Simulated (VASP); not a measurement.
# Ga2S3 in VASP: further runs

Runs on Ga2S3. Level: PBE. Tasks: single point.

All numbers are computed with VASP 6.6.1; they aren't measurements. Logs are shortened: lines on timing, memory, paths and dates and some standing lists are left out, and cuts for length are marked.

### Step 1. The cell of the first run

The cell holds a disordered packing, 20 atoms: a = 7.514 Å, b = 8.195 Å, c = 8.330 Å, α = 91.52°, β = 92.20°, γ = 87.77°.

### Step 2. Single point, PBE

File INCAR:

```
SYSTEM = Ga2S3
PREC     = Accurate       ! precision mode
ENCUT    = 400            ! plane-wave cutoff, eV
EDIFF    = 1E-6           ! SCF threshold, eV
ISMEAR   = -1             ! smearing method
SIGMA    = 0.1896         ! smearing width, eV
LREAL    = .FALSE.        ! projectors in reciprocal space
LASPH    = .TRUE.         ! aspherical terms in the spheres
NELM     = 120            ! most SCF steps
ALGO     = Normal         ! electronic algorithm
ISIF     = 2              ! what is computed and relaxed
LWAVE    = .FALSE.        ! write WAVECAR
LCHARG   = .FALSE.        ! write CHGCAR
GGA      = PE             ! functional
NBANDS   = 104            ! bands
ISYM     = 0            
GGA_COMPAT= .FALSE.
```

File KPOINTS:

```
Automatic mesh
0
G
  1 1 1
  0 0 0
```

File POSCAR:

```
Ga2S3
1.0
    7.5105930000      0.1511900000     -0.1505050000
    0.1511900000      8.1925690000     -0.1083130000
   -0.1505050000     -0.1083130000      8.3283640000
Ga S
8 12
Direct
    0.3887916321      0.8526030314      0.6359307875
    0.3114498369      0.1630924038      0.8177861565
    0.5865228893      0.1133060112      0.4025344163
    0.1260103588      0.1117799541      0.3282384645
    0.8168511293      0.4457928734      0.9908561084
    0.3445707229      0.4002311580      0.3057068416
    0.0271413248      0.8427214072      0.2470781283
    0.8362100352      0.4686428216      0.5510072448
   -0.1139522139      1.0232115939      0.8847058966
    0.2825324925      0.6810642042      0.2272725664
    0.3809759153      0.1401002135      0.1224729676
    0.7173743086      0.1532138933      1.0413266611
    0.3283709196      0.1277476012      0.5461711557
    0.9300856559      0.3682658709      0.3158827500
    0.7361218888      0.8815379632      0.4378501043
   -0.1142943008      1.1004389497      0.6389248813
    0.8378370634      0.6978914645      0.0790631132
    0.5768868904      0.5550759462      0.8619419495
    0.0515288923      0.4453548056      0.8414652711
    0.5507780133      0.4335307994      0.6358527157
```

Potentials or basis: VASP PAW PBE potentials, release 64 (Ga_d, S).

Run with:

```
$ cat potpaw_PBE.64/Ga_d/POTCAR potpaw_PBE.64/S/POTCAR > POTCAR
$ mpirun -np 1 vasp_gam > vasp.out
```

OUTCAR:

```text
SYSTEM = Ga2S3
   PREC = Accurate
   ENCUT = 400
   EDIFF = 1E-6
   ISMEAR = -1
   LREAL = .FALSE.
   LASPH = .TRUE.
   NELM = 120
   ISIF = 2
   GGA = PE
   ISYM = 0

 ion  position               nearest neighbor table
   1  0.389  0.853  0.636-  13 2.42
   2  0.311  0.163  0.818-  13 2.28  11 2.58
   3  0.587  0.113  0.403-  15 2.19  13 2.32  11 2.76
   4  0.126  0.112  0.328-  13 2.33   7 2.42  14 2.52  11 2.64
   5  0.817  0.446  0.991-  17 2.18  19 2.20  18 2.23  12 2.59
   6  0.345  0.400  0.306-  10 2.43  11 2.60
   7  0.027  0.843  0.247-  10 2.30  17 2.30   4 2.42  15 2.76
   8  0.836  0.469  0.551-  14 2.23  20 2.31
   9  0.886  0.023  0.885-  12 2.10  16 2.16
  10  0.283  0.681  0.227-   7 2.30   6 2.43
  11  0.381  0.140  0.122-   2 2.58   6 2.60   4 2.64  12 2.65   3 2.76
  12  0.717  0.153  0.041-   9 2.10   5 2.59  11 2.65
  13  0.328  0.128  0.546-   2 2.28   3 2.32   4 2.33   1 2.42
  14  0.930  0.368  0.316-   8 2.23   4 2.52
  15  0.736  0.882  0.438-   3 2.19  16 2.67   7 2.76
  16  0.886  0.100  0.639-   9 2.16  15 2.67
  17  0.838  0.698  0.079-   5 2.18   7 2.30
  18  0.577  0.555  0.862-  20 2.11   5 2.23
  19  0.052  0.445  0.841-   5 2.20
  20  0.551  0.434  0.636-  18 2.11   8 2.31

IMPORTANT INFORMATION: All symmetrisations will be switched off!
NOSYMM: (Re-)initialisation of all symmetry stuff for point group C_1.

----------------------------------------------------------------------------------------

                                     Primitive cell

  volume of cell :     511.9939

  direct lattice vectors                    reciprocal lattice vectors
     7.510593000  0.151190000 -0.150505000     0.133241764 -0.002427497  0.002376292
     0.151190000  8.192569000 -0.108313000    -0.002427497  0.122127051  0.001544433
    -0.150505000 -0.108313000  8.328364000     0.002376292  0.001544433  0.120134630

  length of vectors
     7.513622121  8.194679795  8.330427983     0.133285059  0.122160938  0.120168054

  position of ions in fractional coordinates (direct lattice)
     0.388791632  0.852603031  0.635930788
     0.311449837  0.163092404  0.817786156
     0.586522889  0.113306011  0.402534416
     0.126010359  0.111779954  0.328238464
     0.816851129  0.445792873  0.990856108
     0.344570723  0.400231158  0.305706842
[... 12 lines left out ...]
     0.051528892  0.445354806  0.841465271
     0.550778013  0.433530799  0.635852716

  ion indices of the primitive-cell ions
   primitive index   ion index
                 1           1
                 2           2
                 3           3
                 4           4
                 5           5
                 6           6
[... 12 lines left out ...]
                19          19
                20          20

----------------------------------------------------------------------------------------

 KPOINTS: Automatic mesh

Automatic generation of k-mesh.
 Grid dimensions read from file:
 generate k-points for:    1    1    1

 Generating k-lattice:

  Cartesian coordinates                     Fractional coordinates (reciprocal lattice)
     0.133241764 -0.002427497  0.002376292     1.000000000  0.000000000  0.000000000
    -0.002427497  0.122127051  0.001544433    -0.000000000  1.000000000  0.000000000
     0.002376292  0.001544433  0.120134630     0.000000000 -0.000000000  1.000000000

  Length of vectors
     0.133285059  0.122160938  0.120168054

  Shift w.r.t. Gamma in fractional coordinates (k-lattice)
     0.000000000  0.000000000  0.000000000

 Subroutine IBZKPT returns following result:
 ===========================================

 Found      1 irreducible k-points:

 Following reciprocal coordinates:
            Coordinates               Weight
  0.000000  0.000000  0.000000      1.000000
   k-points           NKPTS =      1   k-points in BZ     NKDIM =      1   number of bands    NBANDS=    104
   number of dos      NEDOS =    301   number of ions     NIONS =     20
   total plane-waves  NPLWV = 145800
   dimension x,y,z NGX =    50 NGY =   54 NGZ =   54
   dimension x,y,z NGXF=   100 NGYF=  108 NGZF=  108
   ions per type =               8  12
   NGX,Y,Z   is equivalent  to a cutoff of  11.06, 10.96, 10.78 a.u.
   NGXF,Y,Z  is equivalent  to a cutoff of  22.13, 21.91, 21.55 a.u.
 SYSTEM =  Ga2S3
   PREC   = accura    normal or accurate (medium, high low for compatibility)
   ISTART =      0    job   : 0-new  1-cont  2-samecut
   ICHARG =      2    charge: 1-file 2-atom 10-const
   ISPIN  =      1    spin polarized calculation?
   LNONCOLLINEAR =      F non collinear calculations
   LSORBIT =      F    spin-orbit coupling
   LASPH  =      T    aspherical Exc in radial PAW
   ENCUT  =  400.0 eV  29.40 Ry    5.42 a.u.  12.25 13.36 13.58*2*pi/ulx,y,z
   NELM   =    120;   NELMIN=  2; NELMDL= -5     # of ELM steps
   EDIFF  = 0.1E-05   stopping-criterion for ELM
   LREAL  =      F    real-space projection
   EDIFFG = 0.1E-04   stopping-criterion for IOM
   NSW    =      0    number of steps for IOM
   IBRION =     -1    ionic relax: 0-MD 1-quasi-New 2-CG
   NFREE  =      0    steps in history (QN), initial steepest desc. (CG)
   ISIF   =      2    stress and relaxation
   ISYM   =      0    0-nonsym 1-usesym 2-fastsym
   POTIM  = 0.5000    time-step for ionic-motion
   TEBEG  =    0.0;   TEEND  =   0.0 temperature during run
   PSTRESS=    0.0 pullay stress
   NELECT =     176.0000    total number of electrons
   NUPDOWN=      -1.0000    fix difference up-down
   EMIN   =  10.00;   EMAX   =-10.00  energy-range for DOS
   EFERMI =   0.00;   METHOD = LEGACY
   ISMEAR =    -1;   SIGMA  =   0.19  broadening in eV -4-tet -1-fermi 0-gaus
   EFERMI_NEDOS =   21; number of points for ismear=-14 and -15
   IALGO  =     38    algorithm
   IMIX   =      4    mixing-type and parameters
     AMIX     =   0.40;   BMIX     =  1.00
     AMIX_MAG =   1.60;   BMIX_MAG =  1.00
  volume/ion in A,a.u.               =      25.60       172.76
  Fermi-wavevector in a.u.,A,eV,Ry     =   1.146808  2.167153 17.893962  1.315169
  Thomas-Fermi vector in A             =   2.283491
   LORBIT       =      0    0 simple, 1 ext, 2 COOP (PROOUT), +10 PAW based schemes
   GGA     = PE    functional components
   LHFCALC =     F    Hartree Fock is set to
   AEXX    =    0.0000 exact exchange contribution
   IVDW    =     0    specifies the selected vdW correction
   LEPSILON=     F    determine dielectric tensor
   LRPA    =     F    only Hartree local field effects (RPA)
 non-spin polarized calculation
  energy-cutoff  :      400.00
  volume of cell :      511.99
 maximum number of plane-waves:      4661
 NGX is ok and might be reduce to    50

 number of electron     176.0000002 magnetization

 Free energy of the ion-electron system (eV)
  ---------------------------------------------------
  ext. energy  EPLUGINS =         0.00000000
  ---------------------------------------------------
  free energy    TOTEN  =       -72.33743536 eV

  energy without entropy =      -71.54917956  energy(sigma->0) =      -71.94330746

 E-fermi :   2.6059     XC(G=0):  -8.6024

 val. band max:        2.4147762723   @ k =   0.0000   0.0000   0.0000
 cond. band min:       2.7835099413   @ k =   0.0000   0.0000   0.0000
 fundamental gap:      0.3687336690
 Fermi energy:         2.6059167295

 k-point     1 :       0.0000    0.0000    0.0000
  band No.  band energies     occupation
      1     -12.9839      2.00000
      2     -12.8848      2.00000
      3     -12.8466      2.00000
      4     -12.7385      2.00000
      5     -12.7169      2.00000
      6     -12.5823      2.00000
[... 92 lines left out ...]
     99       5.5868      0.00000
    100       5.6938      0.00000
 [bands above 100 left out]

------------------------ aborting loop because EDIFF is reached ----------------------------------------

  FORCE on cell =-STRESS in cart. coord.  units (eV):
  Direction    XX          YY          ZZ          XY          YZ          ZX
  --------------------------------------------------------------------------------------
  -------------------------------------------------------------------------------------
  Total        0.5352862      5.2890148      0.8246060      2.9104229     -0.5695933     -1.2137751
  in kB        1.6750657     16.5508616      2.5804314      9.1075577     -1.7824226     -3.7982544
  external PRESSURE =       6.9354529 kB  Pullay stress =       0.0000000 kB

 VOLUME and BASIS-vectors are now :
 -----------------------------------------------------------------------------
  energy-cutoff  :      400.00
  volume of cell :      511.99
      direct lattice vectors                 reciprocal lattice vectors
     7.510593000  0.151190000 -0.150505000     0.133241764 -0.002427497  0.002376292
     0.151190000  8.192569000 -0.108313000    -0.002427497  0.122127051  0.001544433
    -0.150505000 -0.108313000  8.328364000     0.002376292  0.001544433  0.120134630

 POSITION                                       TOTAL-FORCE (eV/Angst)
 -----------------------------------------------------------------------------------
      2.95325      6.97491      5.14540         0.302418     -1.644125      0.119354
      2.24075      1.29466      6.74628        -0.598503      0.897717      2.365122
      4.36168      0.97334      3.25191        -0.420112      0.708473     -1.499328
      0.91391      0.89926      2.70262         0.017256      0.380528     -0.758411
      6.05331      3.66837      8.08098         0.230105     -1.806749      0.441995
      2.60243      3.29791      2.45083         0.036726      0.842348     -0.360779
[... 12 lines left out ...]
      0.32770      3.56525      6.95204         0.373242     -0.546777     -1.893197
      4.10652      3.56613      5.16576         0.413354      0.647014      0.489697
 -----------------------------------------------------------------------------------
    total drift:                               -0.004062      0.002629     -0.001552

  FREE ENERGIE OF THE ION-ELECTRON SYSTEM (eV)
  ---------------------------------------------------
  free  energy   TOTEN  =       -72.3374353627 eV

  energy  without entropy=      -71.5491795579  energy(sigma->0) =      -71.94330746
```

Wall time 72 s (1 thread of Intel Xeon (Emerald Rapids), shared host); peak memory 0.35 GiB.

What came out:

| Property | Result |
| --- | --- |
| Free energy | -72.3374 eV |
| Pressure | 0.7 GPa |
| Largest force | 2.600 eV/Å |

Forces in eV/Å, atoms in the order of the input:
```
Ga   0.302 -1.644  0.119
Ga  -0.599  0.898  2.365
Ga  -0.420  0.708 -1.499
Ga   0.017  0.381 -0.758
Ga   0.230 -1.807  0.442
Ga   0.037  0.842 -0.361
Ga  -0.009 -1.191 -0.404
Ga   0.693 -0.360  1.449
S   -0.053  0.167 -0.352
S    0.154  0.147  0.932
S   -1.162  0.227  1.026
S    1.161  0.273 -1.435
S   -0.493  0.976 -1.414
S    0.196 -0.738 -0.211
S    0.815 -0.835  0.325
S   -0.189 -0.196  1.290
S   -0.508  1.917  0.853
S   -0.958  0.134 -0.965
S    0.373 -0.547 -1.893
S    0.413  0.647  0.490
```

Levels at points of the mesh, in eV from the Fermi level:
```tsv
k point	band 86	band 87	band 88	band 89	band 90	band 91
(0.00, 0.00, 0.00)	-0.71	-0.48	-0.19	0.18	0.50	0.64
```

Caveat: the k points lie up to 0.84 Å⁻¹ apart, too coarse for converged energies, forces and pressures; the atoms stand as in a frame of molecular dynamics.

### Step 3. Single point, PBE

File INCAR:

```
PREC = Accurate ; ENCUT = 400
EDIFF = 1E-6 ; ISMEAR = -1
SIGMA = 0.1896 ; LREAL = F
LASPH = T ; NELM = 120
ALGO = Normal ; ISIF = 2
LWAVE = F ; LCHARG = F
GGA = PE ; NBANDS = 104
ISYM = 0 ; GGA_COMPAT = F
```

File KPOINTS:

```
Automatic mesh
0
Gamma
  1 1 1
```

File POSCAR:

```
Ga2S3
1.0
    7.5105930000      0.1511900000     -0.1505050000
    0.1511900000      8.1925690000     -0.1083130000
   -0.1505050000     -0.1083130000      8.3283640000
Ga S
8 12
Direct
    0.2811414205      0.6961697813      0.6300235469
    0.3219777848      0.2723998658      0.8918921787
    0.5317583750      0.1655389798      0.2922000429
    0.1919799630      0.1233832111      0.3921774973
    0.8746768564      0.4072719300      0.9194998063
    0.5516532354      0.4712608783      0.2083841736
    0.0821717468      0.6908955903      0.3378296425
    0.8063706684      0.4738465253      0.5202933681
   -0.0387923621      0.9994084636      0.9083746201
    0.4046133178      0.6655079539      0.3176379527
    0.2693050611      0.0742320008      0.1325327578
    0.7558228096      0.1742002853      0.9450639126
    0.4554542573      0.1794804275      0.5863738913
    0.8578919880      0.1837968190      0.3914009544
    0.9771000124      0.9136628666      0.5066688972
    0.1552555204      1.0379950962      0.7192352658
    0.8585331219      0.5847231594      0.1267941275
    0.4575258333      0.4962877004      0.9296904332
    0.0387730807      0.4283224832      0.7022019493
    0.5882063146      0.6392041059      0.6202086155
```

Potentials or basis: VASP PAW PBE potentials, release 64 (Ga_d, S).

Run with:

```
$ cat potpaw_PBE.64/Ga_d/POTCAR potpaw_PBE.64/S/POTCAR > POTCAR
$ mpirun -np 1 vasp_gam > vasp.out
```

It took 1.7 min on 1 thread of Intel Xeon 8481C, shared host; peak memory 0.35 GiB.

The run converged. Its results:

```
Free energy   : -72.4579 eV
Pressure      : 1.0 GPa
Largest force : 2.933 eV/Å
```

Forces in eV/Å, atoms in the order of the input:
```
Ga  -0.207  0.195  0.460
Ga  -1.022 -2.130 -0.966
Ga   0.525  1.031  0.013
Ga  -0.869 -0.286  0.982
Ga   0.431  1.199  0.145
Ga   1.274 -1.731 -1.287
Ga  -0.135 -0.375 -0.438
Ga  -0.139 -0.785 -0.756
S    0.140 -0.131 -0.215
S   -1.983  2.051  0.678
S    1.045  0.511  0.356
S   -0.363 -1.501 -0.415
S   -1.661 -0.807 -1.417
S    0.269  0.952  0.576
S    0.988 -0.377 -1.009
S   -0.146  0.944  1.812
S   -0.305 -0.063  0.187
S    0.854  1.233  0.779
S    0.294  0.444  0.071
S    1.009 -0.376  0.445
```

Stress tensor (GPa, compression positive):
```
-1.56 -0.49  0.45
-0.49  2.73 -0.05
 0.45 -0.05  1.93
```

Levels at points of the mesh, in eV from the Fermi level:
| k point | band 85 | band 86 | band 87 | band 88 | band 89 | band 90 | band 91 | band 92 |
| --- | --- | --- | --- | --- | --- | --- | --- | --- |
| (0.00, 0.00, 0.00) | -0.96 | -0.71 | -0.50 | -0.14 | 0.12 | 0.53 | 1.01 | 1.16 |

Caveat: the k points lie up to 0.84 Å⁻¹ apart, too coarse for converged energies, forces and pressures; the atoms stand as in a frame of molecular dynamics.
